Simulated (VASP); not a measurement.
# CrTeSe in VASP: settings compared

The runs below take CrTeSe through single point, with PBE, LDA, r2SCAN.

All numbers are computed with VASP 6.6.1; they aren't measurements. Logs are shortened: lines on timing, memory, paths and dates and some standing lists are left out, and cuts for length are marked.

### Step 1. The cell of the first run

The cell holds a slab with vacuum, 3 atoms: a = 3.367 Å, b = 3.367 Å, c = 30.271 Å, α = 90.00°, β = 90.00°, γ = 120.00°.

### Step 2. Single point, PBE

Contents of INCAR:

```
PREC     = Accurate       # precision mode
ENCUT    = 400            # plane-wave cutoff, eV
EDIFF    = 1E-6           # SCF threshold, eV
ISMEAR   = -1             # smearing method
SIGMA    = 0.02           # smearing width, eV
LREAL    = False          # projectors in reciprocal space
LASPH    = True           # aspherical terms in the spheres
NELM     = 120            # most SCF steps
ALGO     = Normal         # electronic algorithm
ISIF     = 2              # what is computed and relaxed
LWAVE    = False          # write WAVECAR
LCHARG   = True           # write CHGCAR
LDIPOL   = True         
IDIPOL   = 3            
DIPOL    = 0.5 0.5 0.297
GGA      = PE             # functional
LELF     = True           # ELF
LVHAR    = True         
LVACPOTAV= True         
NBANDS   = 19             # bands
GGA_COMPAT= False        
NELMDL   = -8
```

Contents of KPOINTS:

```
regular mesh
0
Gamma
  6 6 1
```

Contents of POSCAR:

```
CrTeSe
1.0
    3.3672466135      0.0000000000      0.0000000000
   -1.6836233067      2.9161211081      0.0000000000
    0.0000000000      0.0000000000     30.2706176368
Cr Se Te
1 1 1
Direct
    0.0000000000      0.0000000000      0.3010974553
    0.3333333333      0.6666666667      0.3488485154
    0.6666666667      0.3333333333      0.2420080793
```

Potentials or basis: VASP PAW PBE potentials, release 64 (Cr_pv, Se, Te).

The run is started by

```sh
$ cat potpaw_PBE.64/Cr_pv/POTCAR potpaw_PBE.64/Se/POTCAR potpaw_PBE.64/Te/POTCAR > POTCAR
$ mpirun -np 1 vasp_std > vasp.out
```

OUTCAR:

```text
PREC = Accurate
   ENCUT = 400
   EDIFF = 1E-6
   ISMEAR = -1
   LREAL = False
   LASPH = True
   NELM = 120
   ISIF = 2
   GGA = PE
   NELMDL = -8

 ion  position               nearest neighbor table
   1  0.000  0.000  0.301-   2 2.42   2 2.42   2 2.42   3 2.64   3 2.64   3 2.64
   2  0.333  0.667  0.349-   1 2.42   1 2.42   1 2.42
   3  0.667  0.333  0.242-   1 2.64   1 2.64   1 2.64

  LATTYP: Found a hexagonal cell.
 ALAT       =     3.3672466135
 C/A-ratio  =     8.9897239826

  Lattice vectors:

 A1 = (   3.3672466135,   0.0000000000,   0.0000000000)
 A2 = (  -1.6836233067,   2.9161211081,   0.0000000000)
 A3 = (   0.0000000000,   0.0000000000,  30.2706176368)

Analysis of symmetry for initial positions (statically):
=====================================================================
 Subroutine PRICEL returns:
 Original cell was already a primitive cell.

 Routine SETGRP: Setting up the symmetry group for a
 hexagonal supercell.

 Subroutine GETGRP returns: Found  6 space group operations
 (whereof  6 operations were pure point group operations)
 out of a pool of 24 trial point group operations.

The static configuration has the point symmetry C_3v.

Analysis of symmetry for dynamics (positions and initial velocities):
=====================================================================
 Subroutine PRICEL returns:
 Original cell was already a primitive cell.

 Routine SETGRP: Setting up the symmetry group for a
 hexagonal supercell.

 Subroutine GETGRP returns: Found  6 space group operations
 (whereof  6 operations were pure point group operations)
 out of a pool of 24 trial point group operations.

The dynamic configuration has the point symmetry C_3v.

 Subroutine INISYM returns: Found  6 space group operations
 (whereof  6 operations are pure point group operations),
 and found     1 'primitive' translations

----------------------------------------------------------------------------------------

                                     Primitive cell

  volume of cell :     297.2362

  direct lattice vectors                    reciprocal lattice vectors
     3.367246613  0.000000000  0.000000000     0.296978545  0.171460643  0.000000000
    -1.683623307  2.916121108  0.000000000     0.000000000  0.342921286  0.000000000
     0.000000000  0.000000000 30.270617637     0.000000000  0.000000000  0.033035335

  length of vectors
     3.367246613  3.367246613 30.270617637     0.342921286  0.342921286  0.033035335

  position of ions in fractional coordinates (direct lattice)
     0.000000000  0.000000000  0.301097455
     0.333333333  0.666666667  0.348848515
     0.666666667  0.333333333  0.242008079

  ion indices of the primitive-cell ions
   primitive index   ion index
                 1           1
                 2           2
                 3           3

----------------------------------------------------------------------------------------

 KPOINTS: regular mesh

Automatic generation of k-mesh.
 Grid dimensions read from file:
 generate k-points for:    6    6    1

 Generating k-lattice:

  Cartesian coordinates                     Fractional coordinates (reciprocal lattice)
     0.049496424  0.028576774  0.000000000     0.166666667  0.000000000  0.000000000
     0.000000000  0.057153548  0.000000000     0.000000000  0.166666667  0.000000000
     0.000000000  0.000000000  0.033035335     0.000000000  0.000000000  1.000000000

  Length of vectors
     0.057153548  0.057153548  0.033035335

  Shift w.r.t. Gamma in fractional coordinates (k-lattice)
     0.000000000  0.000000000  0.000000000

 Subroutine IBZKPT returns following result:
 ===========================================

 Found      7 irreducible k-points:

 Following reciprocal coordinates:
            Coordinates               Weight
  0.000000  0.000000  0.000000      1.000000
  0.166667  0.000000  0.000000      6.000000
  0.333333  0.000000  0.000000      6.000000
  0.500000  0.000000  0.000000      3.000000
  0.166667  0.166667  0.000000      6.000000
  0.333333  0.166667  0.000000     12.000000
  0.333333  0.333333  0.000000      2.000000
   k-points           NKPTS =      7   k-points in BZ     NKDIM =      7   number of bands    NBANDS=     19
   number of dos      NEDOS =    301   number of ions     NIONS =      3
   total plane-waves  NPLWV = 115200
   dimension x,y,z NGX =    24 NGY =   24 NGZ =  200
   dimension x,y,z NGXF=    48 NGYF=   48 NGZF=  400
   ions per type =               1   1   1
   NGX,Y,Z   is equivalent  to a cutoff of  11.85, 11.85, 10.98 a.u.
   NGXF,Y,Z  is equivalent  to a cutoff of  23.70, 23.70, 21.97 a.u.
 SYSTEM =  unknown system
   PREC   = accura    normal or accurate (medium, high low for compatibility)
   ISTART =      0    job   : 0-new  1-cont  2-samecut
   ICHARG =      2    charge: 1-file 2-atom 10-const
   ISPIN  =      1    spin polarized calculation?
   LNONCOLLINEAR =      F non collinear calculations
   LSORBIT =      F    spin-orbit coupling
   LASPH  =      T    aspherical Exc in radial PAW
   ENCUT  =  400.0 eV  29.40 Ry    5.42 a.u.   5.49  5.49 49.36*2*pi/ulx,y,z
   NELM   =    120;   NELMIN=  2; NELMDL= -8     # of ELM steps
   EDIFF  = 0.1E-05   stopping-criterion for ELM
   LREAL  =      F    real-space projection
   EDIFFG = 0.1E-04   stopping-criterion for IOM
   NSW    =      0    number of steps for IOM
   IBRION =     -1    ionic relax: 0-MD 1-quasi-New 2-CG
   NFREE  =      0    steps in history (QN), initial steepest desc. (CG)
   ISIF   =      2    stress and relaxation
   ISYM   =      2    0-nonsym 1-usesym 2-fastsym
   POTIM  = 0.5000    time-step for ionic-motion
   TEBEG  =    0.0;   TEEND  =   0.0 temperature during run
   PSTRESS=    0.0 pullay stress
   NELECT =      24.0000    total number of electrons
   NUPDOWN=      -1.0000    fix difference up-down
   EMIN   =  10.00;   EMAX   =-10.00  energy-range for DOS
   EFERMI =   0.00;   METHOD = LEGACY
   ISMEAR =    -1;   SIGMA  =   0.02  broadening in eV -4-tet -1-fermi 0-gaus
   EFERMI_NEDOS =   21; number of points for ismear=-14 and -15
   IALGO  =     38    algorithm
   IMIX   =      4    mixing-type and parameters
     AMIX     =   0.40;   BMIX     =  1.00
     AMIX_MAG =   1.60;   BMIX_MAG =  1.00
  volume/ion in A,a.u.               =      99.08       668.62
  Fermi-wavevector in a.u.,A,eV,Ry     =   0.707584  1.337140  6.812098  0.500675
  Thomas-Fermi vector in A             =   1.793671
   LORBIT       =      0    0 simple, 1 ext, 2 COOP (PROOUT), +10 PAW based schemes
   GGA     = PE    functional components
   LHFCALC =     F    Hartree Fock is set to
   AEXX    =    0.0000 exact exchange contribution
   IVDW    =     0    specifies the selected vdW correction
   LEPSILON=     F    determine dielectric tensor
   LRPA    =     F    only Hartree local field effects (RPA)
 non-spin polarized calculation
  energy-cutoff  :      400.00
  volume of cell :      297.24
 maximum number of plane-waves:      5511
 NGX is ok and might be reduce to    24
   NGX = 11   NGY = 11   NGZ = 99

 number of electron      23.9999988 magnetization

 dipolmoment           0.000000      0.000000      0.037172 electrons x Angstroem

 Free energy of the ion-electron system (eV)
  ---------------------------------------------------
  ext. energy  EPLUGINS =         0.00000000
  ---------------------------------------------------
  free energy    TOTEN  =       -16.63270866 eV

  energy without entropy =      -16.62853676  energy(sigma->0) =      -16.63062271

 E-fermi :  -1.9957     XC(G=0):  -2.6252

 val. band max:       -2.0017182184   @ k =   0.3333   0.3333   0.0000
 cond. band min:      -1.9718892321   @ k =   0.3333   0.3333   0.0000
 fundamental gap:      0.0298289863
 Fermi energy:        -1.9956552117

 k-point     1 :       0.0000    0.0000    0.0000
  band No.  band energies     occupation
      1     -45.4286      2.00000
      2     -45.4286      2.00000
      3     -45.3486      2.00000
      4     -16.4118      2.00000
      5     -15.1988      2.00000
      6      -7.6275      2.00000
[... 11 lines left out ...]
     18       2.3248      0.00000
     19       2.4295      0.00000

 k-point     2 :       0.1667    0.0000    0.0000
  band No.  band energies     occupation
      1     -45.4394      2.00000
      2     -45.4312      2.00000
      3     -45.3464      2.00000
      4     -16.0722      2.00000
      5     -14.8558      2.00000
      6      -7.2056      2.00000
[... 11 lines left out ...]
     18       2.8252      0.00000
     19       2.9132      0.00000

 k-point     3 :       0.3333    0.0000    0.0000
  band No.  band energies     occupation
      1     -45.4612      2.00000
      2     -45.4362      2.00000
      3     -45.3420      2.00000
      4     -15.2911      2.00000
      5     -13.8972      2.00000
      6      -7.0019      2.00000
[... 11 lines left out ...]
     18       3.4761      0.00000
     19       3.9385      0.00000

 k-point     4 :       0.5000    0.0000    0.0000
  band No.  band energies     occupation
      1     -45.4717      2.00000
      2     -45.4385      2.00000
      3     -45.3398      2.00000
      4     -14.8316      2.00000
      5     -13.0878      2.00000
      6      -8.4396      2.00000
[... 11 lines left out ...]
     18       3.1835      0.00000
     19       4.0705      0.00000

 k-point     5 :       0.1667    0.1667    0.0000
  band No.  band energies     occupation
      1     -45.4536      2.00000
      2     -45.4371      2.00000
      3     -45.3431      2.00000
      4     -15.5056      2.00000
      5     -14.1949      2.00000
      6      -6.5348      2.00000
[... 11 lines left out ...]
     18       3.6698      0.00000
     19       3.8341      0.00000

 k-point     6 :       0.3333    0.1667    0.0000
  band No.  band energies     occupation
      1     -45.4663      2.00000
      2     -45.4445      2.00000
      3     -45.3399      2.00000
      4     -14.8541      2.00000
      5     -13.1542      2.00000
      6      -7.6926      2.00000
[... 11 lines left out ...]
     18       4.1972      0.00000
     19       4.7207      0.00000

 k-point     7 :       0.3333    0.3333    0.0000
  band No.  band energies     occupation
      1     -45.4598      2.00000
      2     -45.4580      2.00000
      3     -45.3387      2.00000
      4     -14.6334      2.00000
      5     -12.6749      2.00000
      6      -7.1693      2.00000
[... 11 lines left out ...]
     18       4.0291      0.00000
     19       4.6819      0.00000

------------------------ aborting loop because EDIFF is reached ----------------------------------------

  FORCE on cell =-STRESS in cart. coord.  units (eV):
  Direction    XX          YY          ZZ          XY          YZ          ZX
  --------------------------------------------------------------------------------------
  -------------------------------------------------------------------------------------
  Total        0.1284843      0.1284843      0.6978643      0.0000000      0.0000000      0.0000000
  in kB        0.6925626      0.6925626      3.7616622      0.0000000      0.0000000      0.0000000
  external PRESSURE =       1.7155958 kB  Pullay stress =       0.0000000 kB

 VOLUME and BASIS-vectors are now :
 -----------------------------------------------------------------------------
  energy-cutoff  :      400.00
  volume of cell :      297.24
      direct lattice vectors                 reciprocal lattice vectors
     3.367246613  0.000000000  0.000000000     0.296978545  0.171460643  0.000000000
    -1.683623307  2.916121108  0.000000000     0.000000000  0.342921286  0.000000000
     0.000000000  0.000000000 30.270617637     0.000000000  0.000000000  0.033035335

 POSITION                                       TOTAL-FORCE (eV/Angst)
 -----------------------------------------------------------------------------------
      0.00000      0.00000      9.11441         0.000000     -0.000000     -0.020876
     -0.00000      1.94408     10.55986        -0.000000     -0.000000      0.267228
      1.68362      0.97204      7.32573        -0.000000      0.000000     -0.246352
 -----------------------------------------------------------------------------------
    total drift:                                0.000000      0.000000     -0.000774

  FREE ENERGIE OF THE ION-ELECTRON SYSTEM (eV)
  ---------------------------------------------------
  free  energy   TOTEN  =       -16.6327086630 eV

  energy  without entropy=      -16.6285367551  energy(sigma->0) =      -16.63062271

 vacuum level on the upper side and lower side of the slab         2.853         2.169
```

It took 51 s on 1 thread of Intel Xeon Platinum 8375C at 2.90GHz (Ice Lake), shared host; peak memory 0.34 GiB.

What came out:

| Property | Result |
| --- | --- |
| Free energy | -16.6327 eV |
| Largest force | 0.267 eV/Å |
| Band gap on the k mesh | 0.03 eV |

Forces in eV/Å, atoms in the order of the input:
```
Cr   0.000  0.000 -0.021
Se   0.000  0.000  0.267
Te   0.000  0.000 -0.246
```

Caveat: spin-orbit coupling is left out, which moves the levels of the heavy elements.

### Step 3. Single point, LDA

Contents of INCAR:

```
ALGO = Normal
DIPOL = 0.5 0.5 0.297
EDIFF = 1E-6
ENCUT = 400
GGA = CA
GGA_COMPAT = F
IDIPOL = 3
ISIF = 2
ISMEAR = -1
LASPH = T
LCHARG = F
LDIPOL = T
LREAL = F
LWAVE = F
NBANDS = 19
NELM = 120
NELMDL = -8
PREC = Accurate
SIGMA = 0.02
```

Contents of KPOINTS:

```
k-points
0
Gamma
  6 6 1
```

POSCAR is that of step 2.

Potentials or basis: VASP PAW LDA potentials, release 64 (Cr_pv, Se, Te).

The run is started by

```sh
$ cat potpaw_LDA.64/Cr_pv/POTCAR potpaw_LDA.64/Se/POTCAR potpaw_LDA.64/Te/POTCAR > POTCAR
$ mpirun -np 1 vasp_std > vasp.out
```

Run time: 41 s. Hardware: 1 thread of Intel Xeon Platinum 8375C at 2.90GHz (Ice Lake), shared host; peak memory 0.27 GiB.

It converged, with:

* Free energy: -18.9426 eV
* Largest force: 0.414 eV/Å
* Band gap on the k mesh: zero (filled and empty bands touch)

Forces on the atoms (eV/Å):
```
Cr   0.000  0.000  0.025
Se   0.000  0.000 -0.414
Te   0.000  0.000  0.389
```

Levels at points of the mesh, in eV from the Fermi level:
```csv
k point,band 9,band 10,band 11,band 12,band 13,band 14,band 15,band 16
"(0.00, 0.00, 0.00)",-2.52,-0.72,-0.72,-0.43,1.37,1.37,3.34,3.34
"(0.50, 0.00, 0.00)",-2.75,-2.58,-1.12,-0.91,0.04,0.39,2.12,2.49
```

Caveat: spin-orbit coupling is left out, which moves the levels of the heavy elements; the run has no spin polarisation. Spin polarisation is off, so any magnetic state and its effect on volume and gap are missing.

### Step 4. Single point, LDA

Contents of INCAR:

```
PREC = Accurate
ENCUT = 400
EDIFF = 1E-6
ISMEAR = -1
SIGMA = 0.02
LREAL = False
LASPH = True
NELM = 120
ALGO = Normal
ISIF = 2
LWAVE = False
LCHARG = False
LDIPOL = True
IDIPOL = 3
DIPOL = 0.5 0.5 0.297
NBANDS = 19
GGA_COMPAT = False
NELMDL = -8
```

Contents of KPOINTS:

```
regular mesh
0
Gamma
  6 6 1
```

POSCAR is that of step 3.

The run is started by

```sh
$ cat potpaw_LDA.64/Cr_pv/POTCAR potpaw_LDA.64/Se/POTCAR potpaw_LDA.64/Te/POTCAR > POTCAR
$ mpirun -np 1 vasp_std > vasp.out
```

Run time: 43 s. Hardware: 1 thread of Intel Xeon Platinum 8375C at 2.90GHz (Ice Lake), shared host; peak memory 0.27 GiB.

The run converged. Its results:

| Item | Value |
| --- | --- |
| Free energy | -18.9426 eV |
| Largest force | 0.414 eV/Å |
| Band gap on the k mesh | zero (filled and empty bands touch) |

Forces on the atoms (eV/Å):
```
Cr   0.000  0.000  0.025
Se   0.000  0.000 -0.414
Te   0.000  0.000  0.389
```

Levels at points of the mesh, in eV from the Fermi level:
```
           k point  band 10  band 11  band 12  band 13  band 14  band 15
(0.00, 0.00, 0.00)    -0.72    -0.72    -0.43     1.37     1.37     3.34
(0.50, 0.00, 0.00)    -2.58    -1.12    -0.91     0.04     0.39     2.12
```

Caveat: spin-orbit coupling is left out, which moves the levels of the heavy elements; the run has no spin polarisation. With open d or f shells a metallic result of LDA can be an artefact of self-interaction; +U or a hybrid may open a gap.

[end of part 1 of 2]

The gap in the log of VASP goes by the Fermi energy; the results here count the filled bands.